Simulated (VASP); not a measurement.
# NiSO in VASP: a series of runs

Aim: see how the results for NiSO move with the level of theory and the settings. Levels: PBE, LDA, r2SCAN. Tasks: single point.

Program: VASP 6.6.1. These are calculated values, not measurements. Logs are shortened: lines on timing, memory, paths and dates and some standing lists are left out, and cuts for length are marked.

## (1) The cell of the first run

The cell holds a slab with vacuum, 3 atoms: a = 3.414 Å, b = 3.414 Å, c = 29.097 Å, α = 90.00°, β = 90.00°, γ = 120.00°.

## (2) Single point, PBE

Contents of INCAR:

```
ALGO = Normal
DIPOL = 0.5 0.5 0.309
EDIFF = 1E-6
ENCUT = 520
GGA = PE
IDIPOL = 3
ISIF = 2
ISMEAR = -1
LASPH = True
LCHARG = False
LDIPOL = True
LREAL = False
LWAVE = False
NBANDS = 18
NELM = 100
PREC = Accurate
SIGMA = 0.02
```

Contents of KPOINTS:

```
k-points
0
Gamma
  12 12 1
```

Contents of POSCAR:

```
NiSO
1.0
    3.4144091255      0.0000000000      0.0000000000
   -1.7072045627      2.9569650416      0.0000000000
    0.0000000000      0.0000000000     29.0965856008
Ni O S
1 1 1
Direct
    0.3333333333      0.6666666667      0.3093960153
    0.6666666667      0.3333333333      0.3383774524
    0.6666666667      0.3333333333      0.2801704626
```

Potentials or basis: VASP PAW PBE potentials, release 64 (Ni, O, S).

Run with:

```console
$ cat potpaw_PBE.64/Ni/POTCAR potpaw_PBE.64/O/POTCAR potpaw_PBE.64/S/POTCAR > POTCAR
$ mpirun -np 1 vasp_std > vasp.out
```

OUTCAR:

```text
EDIFF = 1E-6
   ENCUT = 520
   GGA = PE
   ISIF = 2
   ISMEAR = -1
   LASPH = True
   LREAL = False
   NELM = 100
   PREC = Accurate

 ion  position               nearest neighbor table
   1  0.333  0.667  0.309-   2 2.14   2 2.14   2 2.14   3 2.15   3 2.15   3 2.15
   2  0.667  0.333  0.338-   3 1.69   1 2.14   1 2.14   1 2.14
   3  0.667  0.333  0.280-   2 1.69   1 2.15   1 2.15   1 2.15

  LATTYP: Found a hexagonal cell.
 ALAT       =     3.4144091255
 C/A-ratio  =     8.5217044974

  Lattice vectors:

 A1 = (   3.4144091255,   0.0000000000,   0.0000000000)
 A2 = (  -1.7072045627,   2.9569650416,   0.0000000000)
 A3 = (   0.0000000000,   0.0000000000,  29.0965856008)

Analysis of symmetry for initial positions (statically):
=====================================================================
 Subroutine PRICEL returns:
 Original cell was already a primitive cell.

 Routine SETGRP: Setting up the symmetry group for a
 hexagonal supercell.

 Subroutine GETGRP returns: Found  6 space group operations
 (whereof  6 operations were pure point group operations)
 out of a pool of 24 trial point group operations.

The static configuration has the point symmetry C_3v.

Analysis of symmetry for dynamics (positions and initial velocities):
=====================================================================
 Subroutine PRICEL returns:
 Original cell was already a primitive cell.

 Routine SETGRP: Setting up the symmetry group for a
 hexagonal supercell.

 Subroutine GETGRP returns: Found  6 space group operations
 (whereof  6 operations were pure point group operations)
 out of a pool of 24 trial point group operations.

The dynamic configuration has the point symmetry C_3v.

 Subroutine INISYM returns: Found  6 space group operations
 (whereof  6 operations are pure point group operations),
 and found     1 'primitive' translations

----------------------------------------------------------------------------------------

                                     Primitive cell

  volume of cell :     293.7675

  direct lattice vectors                    reciprocal lattice vectors
     3.414409126  0.000000000  0.000000000     0.292876443  0.169092293  0.000000000
    -1.707204563  2.956965042  0.000000000     0.000000000  0.338184587  0.000000000
     0.000000000  0.000000000 29.096585601     0.000000000  0.000000000  0.034368294

  length of vectors
     3.414409126  3.414409125 29.096585601     0.338184587  0.338184587  0.034368294

  position of ions in fractional coordinates (direct lattice)
     0.333333333  0.666666667  0.309396015
     0.666666667  0.333333333  0.338377452
     0.666666667  0.333333333  0.280170463

  ion indices of the primitive-cell ions
   primitive index   ion index
                 1           1
                 2           2
                 3           3

----------------------------------------------------------------------------------------

 KPOINTS: k-points

Automatic generation of k-mesh.
 Grid dimensions read from file:
 generate k-points for:   12   12    1

 Generating k-lattice:

  Cartesian coordinates                     Fractional coordinates (reciprocal lattice)
     0.024406370  0.014091024  0.000000000     0.083333333  0.000000000  0.000000000
     0.000000000  0.028182049  0.000000000     0.000000000  0.083333333  0.000000000
     0.000000000  0.000000000  0.034368294     0.000000000  0.000000000  1.000000000

  Length of vectors
     0.028182049  0.028182049  0.034368294

  Shift w.r.t. Gamma in fractional coordinates (k-lattice)
     0.000000000  0.000000000  0.000000000

 Subroutine IBZKPT returns following result:
 ===========================================

 Found     19 irreducible k-points:

 Following reciprocal coordinates:
            Coordinates               Weight
  0.000000  0.000000  0.000000      1.000000
  0.083333  0.000000  0.000000      6.000000
  0.166667 -0.000000  0.000000      6.000000
  0.250000 -0.000000  0.000000      6.000000
  0.333333 -0.000000  0.000000      6.000000
  0.416667 -0.000000  0.000000      6.000000
[... 11 lines left out ...]
  0.333333  0.250000  0.000000     12.000000
  0.333333  0.333333  0.000000      2.000000
   k-points           NKPTS =     19   k-points in BZ     NKDIM =     19   number of bands    NBANDS=     18
   number of dos      NEDOS =    301   number of ions     NIONS =      3
   total plane-waves  NPLWV = 169344
   dimension x,y,z NGX =    28 NGY =   28 NGZ =  216
   dimension x,y,z NGXF=    56 NGYF=   56 NGZF=  432
   ions per type =               1   1   1
   NGX,Y,Z   is equivalent  to a cutoff of  13.63, 13.63, 12.34 a.u.
   NGXF,Y,Z  is equivalent  to a cutoff of  27.27, 27.27, 24.68 a.u.
 SYSTEM =  unknown system
   PREC   = accura    normal or accurate (medium, high low for compatibility)
   ISTART =      0    job   : 0-new  1-cont  2-samecut
   ICHARG =      2    charge: 1-file 2-atom 10-const
   ISPIN  =      1    spin polarized calculation?
   LNONCOLLINEAR =      F non collinear calculations
   LSORBIT =      F    spin-orbit coupling
   LASPH  =      T    aspherical Exc in radial PAW
   ENCUT  =  520.0 eV  38.22 Ry    6.18 a.u.   6.35  6.35 54.10*2*pi/ulx,y,z
   NELM   =    100;   NELMIN=  2; NELMDL= -5     # of ELM steps
   EDIFF  = 0.1E-05   stopping-criterion for ELM
   LREAL  =      F    real-space projection
   EDIFFG = 0.1E-04   stopping-criterion for IOM
   NSW    =      0    number of steps for IOM
   IBRION =     -1    ionic relax: 0-MD 1-quasi-New 2-CG
   NFREE  =      0    steps in history (QN), initial steepest desc. (CG)
   ISIF   =      2    stress and relaxation
   ISYM   =      2    0-nonsym 1-usesym 2-fastsym
   POTIM  = 0.5000    time-step for ionic-motion
   TEBEG  =    0.0;   TEEND  =   0.0 temperature during run
   PSTRESS=    0.0 pullay stress
   NELECT =      22.0000    total number of electrons
   NUPDOWN=      -1.0000    fix difference up-down
   EMIN   =  10.00;   EMAX   =-10.00  energy-range for DOS
   EFERMI =   0.00;   METHOD = LEGACY
   ISMEAR =    -1;   SIGMA  =   0.02  broadening in eV -4-tet -1-fermi 0-gaus
   EFERMI_NEDOS =   21; number of points for ismear=-14 and -15
   IALGO  =     38    algorithm
   IMIX   =      4    mixing-type and parameters
     AMIX     =   0.40;   BMIX     =  1.00
     AMIX_MAG =   1.60;   BMIX_MAG =  1.00
  volume/ion in A,a.u.               =      97.92       660.81
  Fermi-wavevector in a.u.,A,eV,Ry     =   0.690051  1.304007  6.478690  0.476170
  Thomas-Fermi vector in A             =   1.771310
   LORBIT       =      0    0 simple, 1 ext, 2 COOP (PROOUT), +10 PAW based schemes
   GGA     = PE    functional components
   LHFCALC =     F    Hartree Fock is set to
   AEXX    =    0.0000 exact exchange contribution
   IVDW    =     0    specifies the selected vdW correction
   LEPSILON=     F    determine dielectric tensor
   LRPA    =     F    only Hartree local field effects (RPA)
 non-spin polarized calculation
  energy-cutoff  :      520.00
  volume of cell :      293.77
 maximum number of plane-waves:      7959
 NGX is ok and might be reduce to    28
   NGX = 13   NGY = 13   NGZ =109

 dipolmoment           0.000000      0.000000     -0.000000 electrons x Angstroem

 number of electron      22.0000002 magnetization

 dipolmoment           0.000000      0.000000      0.093882 electrons x Angstroem

 Free energy of the ion-electron system (eV)
  ---------------------------------------------------
  ext. energy  EPLUGINS =         0.00000000
  ---------------------------------------------------
  free energy    TOTEN  =       -14.96483746 eV

  energy without entropy =      -14.96483593  energy(sigma->0) =      -14.96483670

 E-fermi :  -2.9117     XC(G=0):  -1.8675

 val. band max:       -3.1131775475   @ k =   0.0000   0.0000   0.0000
 cond. band min:      -2.7065195568   @ k =   0.3333   0.3333   0.0000
 fundamental gap:      0.4066579907
 Fermi energy:        -2.9117001580

 k-point     1 :       0.0000    0.0000    0.0000
  band No.  band energies     occupation
      1     -24.6729      2.00000
      2     -17.0065      2.00000
      3     -10.0082      2.00000
      4      -9.6594      2.00000
      5      -9.6594      2.00000
      6      -6.4990      2.00000
[... 10 lines left out ...]
     17       1.8455      0.00000
     18       2.0938      0.00000

 k-point     2 :       0.0833    0.0000    0.0000
  band No.  band energies     occupation
      1     -24.6521      2.00000
      2     -16.9670      2.00000
      3     -10.0435      2.00000
      4      -9.7000      2.00000
      5      -9.6349      2.00000
      6      -6.5512      2.00000
[... 10 lines left out ...]
     17       2.0043      0.00000
     18       2.2161      0.00000

 k-point     3 :       0.1667   -0.0000    0.0000
  band No.  band energies     occupation
      1     -24.5950      2.00000
      2     -16.8540      2.00000
      3     -10.2457      2.00000
      4      -9.6908      2.00000
      5      -9.5661      2.00000
      6      -6.6855      2.00000
[... 10 lines left out ...]
     17       2.3871      0.00000
     18       2.5734      0.00000

 k-point     4 :       0.2500   -0.0000    0.0000
  band No.  band energies     occupation
      1     -24.5161      2.00000
      2     -16.6859      2.00000
      3     -10.5903      2.00000
      4      -9.5883      2.00000
      5      -9.4670      2.00000
      6      -6.8531      2.00000
[... 270 lines left out ...]
      4      -9.7849      2.00000
      5      -9.2938      2.00000
      6      -7.6800      2.00000
[... 10 lines left out ...]
     17       4.4489      0.00000
     18       4.5868      0.00000

 k-point    18 :       0.3333    0.2500    0.0000
  band No.  band energies     occupation
      1     -24.3272      2.00000
      2     -16.2116      2.00000
      3     -10.8468      2.00000
      4      -9.9884      2.00000
      5      -9.2445      2.00000
      6      -7.8166      2.00000
[... 10 lines left out ...]
     17       5.0096      0.00000
     18       5.2492      0.00000

 k-point    19 :       0.3333    0.3333    0.0000
  band No.  band energies     occupation
      1     -24.3166      2.00000
      2     -16.1822      2.00000
      3     -10.6356      2.00000
      4     -10.2688      2.00000
      5      -9.2279      2.00000
      6      -7.8828      2.00000
[... 10 lines left out ...]
     17       5.7336      0.00000
     18       5.9173      0.00000

------------------------ aborting loop because EDIFF is reached ----------------------------------------

 vacuum level on the upper side and lower side of the slab       (xc-potential included)         0.819        -0.832

  FORCE on cell =-STRESS in cart. coord.  units (eV):
  Direction    XX          YY          ZZ          XY          YZ          ZX
  --------------------------------------------------------------------------------------
  -------------------------------------------------------------------------------------
  Total        1.0515494      1.0515494      0.6016039      0.0000000      0.0000000      0.0000000
  in kB        5.7350407      5.7350407      3.2810846      0.0000000      0.0000000      0.0000000
  external PRESSURE =       4.9170553 kB  Pullay stress =       0.0000000 kB

 VOLUME and BASIS-vectors are now :
 -----------------------------------------------------------------------------
  energy-cutoff  :      520.00
  volume of cell :      293.77
      direct lattice vectors                 reciprocal lattice vectors
     3.414409126  0.000000000  0.000000000     0.292876443  0.169092293  0.000000000
    -1.707204563  2.956965042  0.000000000     0.000000000  0.338184587  0.000000000
     0.000000000  0.000000000 29.096585601     0.000000000  0.000000000  0.034368294

 POSITION                                       TOTAL-FORCE (eV/Angst)
 -----------------------------------------------------------------------------------
     -0.00000      1.97131      9.00237         0.000000     -0.000000     -0.035102
      1.70720      0.98566      9.84563        -0.000000     -0.000000      0.392840
      1.70720      0.98566      8.15200        -0.000000      0.000000     -0.357739
 -----------------------------------------------------------------------------------
    total drift:                                0.000001     -0.000001     -0.000410

  FREE ENERGIE OF THE ION-ELECTRON SYSTEM (eV)
  ---------------------------------------------------
  free  energy   TOTEN  =       -14.9648374616 eV

  energy  without entropy=      -14.9648359346  energy(sigma->0) =      -14.96483670

 vacuum level on the upper side and lower side of the slab         2.307         0.624
```

Wall time 3.6 min (1 thread of Intel Xeon Platinum 8488C (Sapphire Rapids), shared host); peak memory 0.45 GiB.

Results:

| Quantity | Value |
| --- | --- |
| Free energy | -14.9648 eV |
| Largest force | 0.393 eV/Å |
| Band gap on the k mesh | 0.41 eV (least direct gap 0.79 eV) |

Forces on the atoms (eV/Å):
```
Ni   0.000  0.000 -0.035
O    0.000  0.000  0.393
S    0.000  0.000 -0.358
```

Spin polarisation is off, so any magnetic state and its effect on volume and gap are missing.

## (3) Single point, LDA

Contents of INCAR:

```
SYSTEM = NiSO
  ALGO = Normal
  DIPOL = 0.5 0.5 0.309
  EDIFF = 1E-6
  ENCUT = 520
  IDIPOL = 3
  ISIF = 2
  ISMEAR = 0
  LASPH = .TRUE.
  LCHARG = .TRUE.
  LDIPOL = .TRUE.
  LELF = .TRUE.
  LREAL = .FALSE.
  LVACPOTAV = .TRUE.
  LVHAR = .TRUE.
  LWAVE = .FALSE.
  NBANDS = 18
  NELM = 80
  PREC = Accurate
  SIGMA = 0.01
```

Contents of KPOINTS:

```
k-points
0
G
  12 12 1
  0 0 0
```

POSCAR is that of step 2.

Potentials or basis: VASP PAW LDA potentials, release 64 (Ni, O, S).

Run with:

```console
$ cat potpaw_LDA.64/Ni/POTCAR potpaw_LDA.64/O/POTCAR potpaw_LDA.64/S/POTCAR > POTCAR
$ mpirun -np 1 vasp_std > vasp.out
```

OUTCAR:

```text
SYSTEM = NiSO
   EDIFF = 1E-6
   ENCUT = 520
   ISIF = 2
   ISMEAR = 0
   LASPH = .TRUE.
   LREAL = .FALSE.
   NELM = 80
   PREC = Accurate

 ion  position               nearest neighbor table
   1  0.333  0.667  0.309-   2 2.14   2 2.14   2 2.14   3 2.15   3 2.15   3 2.15
   2  0.667  0.333  0.338-   3 1.69   1 2.14   1 2.14   1 2.14
   3  0.667  0.333  0.280-   2 1.69   1 2.15   1 2.15   1 2.15

  LATTYP: Found a hexagonal cell.
 ALAT       =     3.4144091255
 C/A-ratio  =     8.5217044974

  Lattice vectors:
[... 589 lines left out ...]
  Direction    XX          YY          ZZ          XY          YZ          ZX
  --------------------------------------------------------------------------------------
  -------------------------------------------------------------------------------------
  Total       -1.4509633     -1.4509633     -1.0240671     -0.0000000      0.0000000     -0.0000000
  in kB       -7.9134023     -7.9134023     -5.5851547     -0.0000000      0.0000000     -0.0000000
  external PRESSURE =      -7.1373198 kB  Pullay stress =       0.0000000 kB

 VOLUME and BASIS-vectors are now :
 -----------------------------------------------------------------------------
  energy-cutoff  :      520.00
  volume of cell :      293.77
      direct lattice vectors                 reciprocal lattice vectors
     3.414409126  0.000000000  0.000000000     0.292876443  0.169092293  0.000000000
    -1.707204563  2.956965042  0.000000000     0.000000000  0.338184587  0.000000000
     0.000000000  0.000000000 29.096585601     0.000000000  0.000000000  0.034368294

 POSITION                                       TOTAL-FORCE (eV/Angst)
 -----------------------------------------------------------------------------------
     -0.00000      1.97131      9.00237         0.000000     -0.000000     -0.162043
      1.70720      0.98566      9.84563        -0.000000     -0.000000     -0.504133
      1.70720      0.98566      8.15200        -0.000000      0.000000      0.666176
 -----------------------------------------------------------------------------------
    total drift:                               -0.000000      0.000000      0.000567

  FREE ENERGIE OF THE ION-ELECTRON SYSTEM (eV)
  ---------------------------------------------------
  free  energy   TOTEN  =       -17.3083532137 eV

  energy  without entropy=      -17.3083532137  energy(sigma->0) =      -17.30835321

 vacuum level on the upper side and lower side of the slab         2.413         0.554
```

Run time: 3.2 min. Hardware: 1 thread of Intel Xeon Platinum 8488C (Sapphire Rapids), shared host; peak memory 0.38 GiB.

Results:

```yaml
Free_energy: -17.3084 eV
Largest_force: 0.666 eV/Å
Band_gap_on_the_k_mesh: 0.41 eV (least direct gap 0.80 eV)
```

Forces on the atoms (eV/Å):
```
Ni   0.000  0.000 -0.162
O    0.000  0.000 -0.504
S    0.000  0.000  0.666
```

Levels at points of the mesh, in eV from the valence-band top:
| k point | band 7 | band 8 | band 9 | band 10 | band 11 | band 12 | band 13 | band 14 | band 15 | band 16 |
| --- | --- | --- | --- | --- | --- | --- | --- | --- | --- | --- |
| (0.00, 0.00, 0.00) | -3.40 | -1.73 | -0.79 | -0.79 | -0.01 | 0.93 | 0.93 | 3.15 | 4.14 | 4.67 |
| (0.50, 0.00, 0.00) | -4.04 | -2.17 | -2.09 | -1.61 | -1.31 | 0.76 | 2.05 | 5.03 | 6.12 | 7.76 |

Spin polarisation is off, so any magnetic state and its effect on volume and gap are missing.

(Continued in part 2 of 2.)
